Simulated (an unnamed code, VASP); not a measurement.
# Bi: VASP beside the unnamed code

INCAR

```
SYSTEM = Bi
PREC = Accurate
ENCUT = 520
EDIFF = 1E-6
ISMEAR = 0
SIGMA = 0.1
LREAL = .False.
LASPH = .True.
NELM = 80
ALGO = Fast
ISIF = 2
LWAVE = .False.
LCHARG = .False.
GGA = PS
NBANDS = 14
```

File KPOINTS:

```
Automatic mesh
0
Gamma
  14 14 14
  0 0 0
```

Contents of POSCAR:

```
Bi
1.0
   -4.4023641125      4.4023641125      1.4363291729
    4.4023641125     -4.4023641125      1.4363291729
    4.4023641125      4.4023641125     -1.4363291729
Bi
1
Direct
    0.0000000000      0.0000000000      0.0000000000
```

Input for the unnamed code:

```yaml
crystal:
  lattice:
    - [-4.4023641125, 4.4023641125, 1.4363291729]
    - [4.4023641125, -4.4023641125, 1.4363291729]
    - [4.4023641125, 4.4023641125, -1.4363291729]
  atoms:
    - { symbol: Bi, position: [0.0, 0.0, 0.0] }
basis:
  ecutwfc: 420
kpoints:
  mp_grid: { grid: [14, 14, 14] }
hamiltonian:
  xc: pbesol
scf:
  occupations: { method: gaussian, width: 0.1 }
output:
  forces: true
  stress: true
  eigenvalues: true
```

Alike in both runs: task single point; functional PBEsol; k mesh 14 × 14 × 14; occupations gaussian, width 0.1 eV; no spin polarisation.

```csv
,VASP,unnamed code
version,VASP 6.6.1,unnamed code
potentials or method,"VASP PAW PBE potentials, release 64 (Bi_d)","scalar-relativistic, plane waves, PAW"
plane-wave cutoff (eV),520,420
valence electrons in the cell,15,15
```

```tsv
	VASP	unnamed code	unnamed code less VASP
gap on the k mesh at the Fermi level (eV)	none	none	-
pressure (GPa)	-0.7	-0.7	+0.03
traceless stress, the component that is largest in VASP (GPa)	-1.14	-1.14	+0.006
```

VASP's potentials were made for PBE, not for PBEsol. A gap of «none» marks a metal or a gap that the smearing closes.

Neither program's run includes spin-orbit coupling.
